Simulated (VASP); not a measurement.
# Zn16Se17 (a cell with a defect) in VASP: single point with PBE

Aim: the single point of Zn16Se17 (a cell with a defect) with PBE.

Program: VASP 6.6.1. These are calculated values, not measurements. Logs are shortened: lines on timing, memory, paths and dates and some standing lists are left out, and cuts for length are marked.

**1. The cell of the first run**

The cell holds a defect, 33 atoms: a = 9.812 Å, b = 9.812 Å, c = 9.812 Å, α = 109.47°, β = 109.47°, γ = 109.47°.

**2. Single point, PBE, collinear spin**

INCAR

```
  ALGO = Normal
  EDIFF = 1E-6
  ENCUT = 400
  GGA = PE
  GGA_COMPAT = F
  ISIF = 2
  ISMEAR = -1
  ISPIN = 2
  LASPH = T
  LCHARG = F
  LORBIT = 11
  LREAL = Auto
  LWAVE = F
  MAGMOM = 0.02 0.02 0.02 0.02 0.02 0.02 0.01 0.02 0.01 0.01 0.01 0.01 0.01 0.02 0.01 0.03 0.01 0.01 0.01 0.01 0.02 0.01 0.01 0.01 0.01 0.04 0.02 0.01 0.01 0.01 0.01 0.03 0.03
  NBANDS = 173
  NELECT = 295.0
  NELM = 200
  NUPDOWN = 1.0
  PREC = Accurate
  SIGMA = 0.01
```

KPOINTS

```
k-points
0
Gamma
  1 1 1
```

POSCAR

```
Zn16Se17
1.0
   -5.6648850000      5.6648850000     -5.6648850000
    5.6648850000      5.6648850000      5.6648850000
    5.6648850000     -5.6648850000     -5.6648850000
Zn Se
16 17
Direct
    0.0302434104      0.0319175560      0.0409809406
   -0.0091184084      0.2385335247      0.7467642990
    0.0069145103      0.4979011483      0.5030759951
   -0.0043630798      0.7458154150      0.2512004882
    0.2381015728     -0.0109878464      0.7424401045
    0.2339749189      0.2341884859      0.4979154810
    0.2537167390      0.4899711680      0.2485702547
    0.2494739726      0.7503910883      0.0098029927
    0.5017989714     -0.0262903717      0.5089299437
    0.5065289867      0.2578359105      0.2327120233
    0.4906950553      0.4995212216     -0.0288580335
    0.5079287426      0.7496227992      0.7525845935
    0.7322041497     -0.0093031104      0.2523619221
    0.7483041382      0.2446277060      0.0010209788
    0.7924110276      0.5420206725      0.7872032548
    0.7348148069      0.7120675498      0.5030856290
   -0.0227706168     -0.0108860884      0.2522666780
   -0.0008368445      0.2533201165      0.0026801603
    0.0119366941      0.4980452401      0.7555407557
   -0.0076115143      0.7390159073      0.4969507615
    0.2515182906     -0.0008405369     -0.0019036499
    0.2395377675      0.2393093512      0.7454553701
    0.2554236326      0.4940707917      0.5022111101
    0.2388223022      0.7293895881      0.2472780613
    0.4948599527     -0.0048646795      0.7574790447
    0.3915465691      0.1221530185      0.4106897974
    0.4881528290      0.5002371506      0.2117452134
    0.4915496942      0.7519936562     -0.0056812994
    0.7464204586     -0.0206940526      0.5020997624
    0.7560669648      0.2471943085      0.2524968385
    0.7461050550      0.4941969028     -0.0035124473
    0.7824043308      0.7985621836      0.7964785192
    0.5879857649      0.4453221802      0.5159637146
```

Potentials or basis: VASP PAW PBE potentials, release 64 (Zn, Se).

Run with:

```
> cat potpaw_PBE.64/Zn/POTCAR potpaw_PBE.64/Se/POTCAR > POTCAR
> mpirun -np 1 vasp_gam > vasp.out
```

OUTCAR:

```text
EDIFF = 1E-6
   ENCUT = 400
   GGA = PE
   ISIF = 2
   ISMEAR = -1
   ISPIN = 2
   LASPH = T
   LORBIT = 11
   LREAL = Auto
   NELECT = 295.0
   NELM = 200
   NUPDOWN = 1.0
   PREC = Accurate

 ion  position               nearest neighbor table
   1  0.030  0.032  0.041-  32 2.38  18 2.42  17 2.43  21 2.45
   2  0.991  0.239  0.747-  18 2.44  22 2.44  29 2.45  19 2.45
   3  0.007  0.498  0.503-  20 2.44  23 2.45  30 2.46  19 2.46
   4  0.996  0.746  0.251-  20 2.44  17 2.45  24 2.46  31 2.47
   5  0.238  0.989  0.742-  20 2.42  21 2.43  22 2.44  25 2.45
   6  0.234  0.234  0.498-  26 2.39  22 2.39  17 2.45  23 2.47
   7  0.254  0.490  0.249-  24 2.41  18 2.42  27 2.42  23 2.47
   8  0.249  0.750  0.010-  28 2.43  19 2.44  24 2.44  21 2.48
   9  0.502  0.974  0.509-  26 2.35  25 2.40  29 2.41  24 2.52
  10  0.507  0.258  0.233-  33 2.42  30 2.43  21 2.46  27 2.51  26 2.82
  11  0.491  0.500  0.971-  27 2.37  28 2.41  22 2.43  31 2.45
  12  0.508  0.750  0.753-  28 2.42  32 2.43  25 2.44  23 2.48
  13  0.732  0.991  0.252-  17 2.41  28 2.42  30 2.45  29 2.45
  14  0.748  0.245  0.001-  18 2.43  30 2.43  25 2.44  31 2.47
  15  0.792  0.542  0.787-  33 2.34  31 2.40  19 2.43  32 2.52
  16  0.735  0.712  0.503-  20 2.48  27 2.53  32 2.54  29 2.59  33 2.60
  17  0.977  0.989  0.252-  13 2.41   1 2.43   6 2.45   4 2.45
  18  0.999  0.253  0.003-   7 2.42   1 2.42  14 2.43   2 2.44
  19  0.012  0.498  0.756-  15 2.43   8 2.44   2 2.45   3 2.46
  20  0.992  0.739  0.497-   5 2.42   3 2.44   4 2.44  16 2.48
  21  0.252  0.999  0.998-   5 2.43   1 2.45  10 2.46   8 2.48
  22  0.240  0.239  0.745-   6 2.39  11 2.43   5 2.44   2 2.44
[... 9 lines left out ...]
  32  0.782  0.799  0.796-   1 2.38  12 2.43  15 2.52  16 2.54
  33  0.588  0.445  0.516-  15 2.34  10 2.42  16 2.60  26 2.69

  LATTYP: Found a body centered cubic cell.
 ALAT       =    11.3297700000

  Lattice vectors:

 A1 = (  -5.6648850000,   5.6648850000,  -5.6648850000)
 A2 = (   5.6648850000,   5.6648850000,   5.6648850000)
 A3 = (   5.6648850000,  -5.6648850000,  -5.6648850000)

Analysis of symmetry for initial positions (statically):
=====================================================================
 Subroutine PRICEL returns:
 Original cell was already a primitive cell.

 Routine SETGRP: Setting up the symmetry group for a
 body centered cubic supercell.

 Subroutine GETGRP returns: Found  1 space group operations
 (whereof  1 operations were pure point group operations)
 out of a pool of 48 trial point group operations.

The static configuration has the point symmetry C_1 .

Analysis of symmetry for dynamics (positions and initial velocities):
=====================================================================
 Subroutine PRICEL returns:
 Original cell was already a primitive cell.

 Routine SETGRP: Setting up the symmetry group for a
 body centered cubic supercell.

[... 203 lines left out ...]

 E-fermi :   2.2846     XC(G=0):  -9.5216

 val. band max:        3.1766544113   @ k =   0.0000   0.0000   0.0000
 cond. band min:       3.2491448258   @ k =   0.0000   0.0000   0.0000
 fundamental gap:      0.0724904145
 Fermi energy:         3.2128996186

 spin component 1

 k-point     1 :       0.0000    0.0000    0.0000
  band No.  band energies     occupation
      1     -11.7448      1.00000
      2     -11.0885      1.00000
      3     -10.8834      1.00000
      4     -10.7358      1.00000
      5     -10.6912      1.00000
      6     -10.6704      1.00000
[... 151 lines left out ...]
    158       5.8009      0.00000
    159       5.8766      0.00000
 Fermi energy:         2.2846168311

 spin component 2

 k-point     1 :       0.0000    0.0000    0.0000
  band No.  band energies     occupation
      1     -11.7123      1.00000
      2     -11.0634      1.00000
      3     -10.8528      1.00000
      4     -10.7213      1.00000
      5     -10.6743      1.00000
      6     -10.6558      1.00000
[... 151 lines left out ...]
    158       5.8440      0.00000
    159       5.9177      0.00000
 [bands above 159 left out]

------------------------ aborting loop because EDIFF is reached ----------------------------------------

  FORCE on cell =-STRESS in cart. coord.  units (eV):
  Direction    XX          YY          ZZ          XY          YZ          ZX
  --------------------------------------------------------------------------------------
  -------------------------------------------------------------------------------------
  Total       32.1231217     31.2584330     36.9553844     -0.2168867     -0.3768834     -2.9216874
  in kB       70.7774709     68.8722863     81.4244851     -0.4778705     -0.8303941     -6.4374082
  external PRESSURE =      73.6914141 kB  Pullay stress =       0.0000000 kB

 VOLUME and BASIS-vectors are now :
 -----------------------------------------------------------------------------
  energy-cutoff  :      400.00
  volume of cell :      727.17
      direct lattice vectors                 reciprocal lattice vectors
    -5.664885000  5.664885000 -5.664885000     0.000000000  0.088263045 -0.088263045
     5.664885000  5.664885000  5.664885000     0.088263045  0.088263045  0.000000000
     5.664885000 -5.664885000 -5.664885000     0.088263045  0.000000000 -0.088263045

 POSITION                                       TOTAL-FORCE (eV/Angst)
 -----------------------------------------------------------------------------------
      0.24164      0.11998     -0.22267         0.107307      0.213189     -0.148832
     -0.03163      2.73416     -8.49230        -0.028760      0.046650      0.047103
      5.63125      0.00985     -0.06848         0.032259     -0.021004      0.004595
      0.00781      8.44211     -2.83823        -0.049125     -0.159803      0.087384
      8.45966      2.74562      0.04798         0.007736      0.006722      0.001247
      2.82184     -0.16854     -2.81942         0.274018     -0.126600      0.126346
[... 25 lines left out ...]
      4.60349      4.44403     -4.42043        -0.582479     -0.073811      0.433137
      2.11470      2.93070     -3.73105         0.160701     -1.380368     -0.708353
 -----------------------------------------------------------------------------------
    total drift:                               -0.025583     -0.007639     -0.023697

  FREE ENERGIE OF THE ION-ELECTRON SYSTEM (eV)
  ---------------------------------------------------
  free  energy   TOTEN  =       -91.4186911195 eV

  energy  without entropy=      -91.4162823285  energy(sigma->0) =      -91.41748672

 total charge

# of ion       s       p       d       tot
------------------------------------------
    1        0.561   0.475   9.791  10.827
    2        0.546   0.451   9.788  10.784
    3        0.549   0.450   9.784  10.783
    4        0.544   0.444   9.787  10.776
    5        0.552   0.461   9.787  10.800
    6        0.550   0.474   9.795  10.819
[... 25 lines left out ...]
   32        1.459   2.421   0.037   3.916
   33        1.498   2.331   0.050   3.879
--------------------------------------------------
tot         33.361  48.823 157.221 239.405

 magnetization (x)

# of ion       s       p       d       tot
------------------------------------------
    1        0.022   0.002   0.001   0.025
    2        0.020   0.001  -0.001   0.020
    3        0.019   0.001  -0.001   0.019
    4        0.021   0.001  -0.001   0.021
    5        0.019   0.001  -0.001   0.019
    6        0.019   0.001   0.001   0.021
[... 25 lines left out ...]
   32        0.016   0.016   0.001   0.032
   33        0.007   0.022   0.001   0.030
--------------------------------------------------
tot          0.478   0.093   0.006   0.577
```

OSZICAR:

```text
N       E                     dE             d eps       ncg     rms          rms(c)
DAV:   1     0.345652841771E+04    0.34565E+04   -0.11803E+05   692   0.186E+03
DAV:   2     0.648085559748E+03   -0.28084E+04   -0.27444E+04   692   0.509E+02
[... 11 lines left out ...]
DAV:  14    -0.914186213808E+02   -0.26785E-03   -0.57829E-04   744   0.150E-01    0.629E-02
DAV:  15    -0.914186725094E+02   -0.51129E-04   -0.22668E-04   784   0.107E-01    0.260E-02
DAV:  16    -0.914186830626E+02   -0.10553E-04   -0.50401E-05   816   0.495E-02    0.190E-02
DAV:  17    -0.914186889582E+02   -0.58956E-05   -0.23640E-05   728   0.265E-02    0.125E-02
DAV:  18    -0.914186906618E+02   -0.17036E-05   -0.69921E-06   712   0.210E-02    0.403E-03
DAV:  19    -0.914186911195E+02   -0.45776E-06   -0.32838E-06   576   0.782E-03
   1 F= -.91418691E+02 E0= -.91417487E+02  d E =-.240879E-02  mag=     1.0000
```

It took 7.5 min on 1 thread of Oxide Virtual Turin-like, shared host; peak memory 0.72 GiB.

Results:

```
Free energy                                           : -91.4187 eV
Largest force                                         : 1.560 eV/Å
Net moment                                            : 1.00 μB per cell
Site moments                                          : Zn +0.03, +0.02, +0.01, +0.04 (each value once); Se +0.01, +0.05, +0.03 (each value once) μB
Valence electrons inside the program's atomic spheres : Zn 10.83, 10.78, 10.80, 10.82, 10.81, 10.79, 10.84, 10.73 (each value once); Se 3.94, 3.92, 3.90, 3.91, 3.93, 3.86, 3.95, 3.88 (each value once)
```

Forces on the atoms (eV/Å):
```
Zn   0.107  0.213 -0.149
Zn  -0.029  0.047  0.047
Zn   0.032 -0.021  0.005
Zn  -0.049 -0.160  0.087
Zn   0.008  0.007  0.001
Zn   0.274 -0.127  0.126
Zn  -0.017 -0.174 -0.118
Zn  -0.061  0.033  0.092
Zn  -0.130 -0.094 -0.414
Zn  -0.487  0.179  0.195
Zn  -0.098  0.104  0.126
Zn   0.040 -0.062  0.138
Zn   0.089 -0.053  0.064
Zn   0.022 -0.021  0.035
Zn   0.041 -0.009 -0.378
Zn   0.147  0.516  0.234
Se  -0.170  0.130 -0.034
Se   0.094 -0.051 -0.048
Se   0.109 -0.126  0.004
Se   0.018 -0.087  0.055
Se   0.074 -0.005 -0.054
Se  -0.001  0.115  0.085
Se  -0.047  0.034 -0.082
Se   0.428  0.225  0.182
Se  -0.106  0.106  0.009
Se   0.054  1.000  0.289
Se   0.055 -0.039 -0.284
Se  -0.003 -0.006  0.019
Se   0.094 -0.191 -0.061
Se   0.037 -0.114  0.076
Se  -0.102  0.086  0.029
Se  -0.582 -0.074  0.433
Se   0.161 -1.380 -0.708
```

Caveat: the k points lie up to 0.78 Å⁻¹ apart; the cell carries a net charge on a neutralising background, which shifts energy and pressure; the cell is charged against a uniform background, so pressure and absolute levels hang on convention; the total moment is fixed, so each spin has its own Fermi level and the state may be an excited one.
